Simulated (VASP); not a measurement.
The system is TeWO, a slab with vacuum.

```
CELL_PARAMETERS angstrom
3.17296 0.00000 0.00000
-1.58648 2.74786 0.00000
0.00000 0.00000 30.64549
ATOMIC_POSITIONS crystal
W 0.33333 0.66667 0.30339
O 0.66667 0.33333 0.33811
Te 0.66667 0.33333 0.23954
```

Base run:

| Quantity | Value |
| --- | --- |
| Program | VASP 6.6.1 |
| Functional | LDA |
| Potentials or basis | VASP PAW LDA potentials, release 64 (W_sv, O, Te) |
| Cutoff | 520 eV |
| k mesh | 12 × 12 × 1 |
| Occupations | gaussian, width 0.01 eV |
| Spin | no spin polarisation |

Its results: band gap on the k mesh 0.70 eV (least direct gap 1.68 eV); largest force 0.439 eV/Å.

Problem. The run is repeated on the same cell with these changes: functional from LDA to r2SCAN; potentials or basis from VASP PAW LDA potentials, release 64 (W_sv, O, Te) to VASP PAW PBE potentials, release 64 (W_sv, O, Te). What comes out?

Solution. Band gap on the k mesh 0.86 eV (least direct gap 1.86 eV); largest force 0.129 eV/Å.

Caveats: spin-orbit coupling is left out, which moves the levels of the heavy elements; the PAW data sets were made with another functional, which shifts forces and pressure a little (at least some runs).

A k mesh can miss the band edges.

Wall times with 3 atoms in the input: LDA single point, 82 s; r2SCAN single point, 4.8 min. They ran on one MPI rank of Intel Xeon 6975P-C (Granite Rapids). Launch command: `mpirun -np 1 vasp_std > vasp.out`. The times give a sense of scale, and aren't a controlled comparison. The hosts were shared with other jobs.
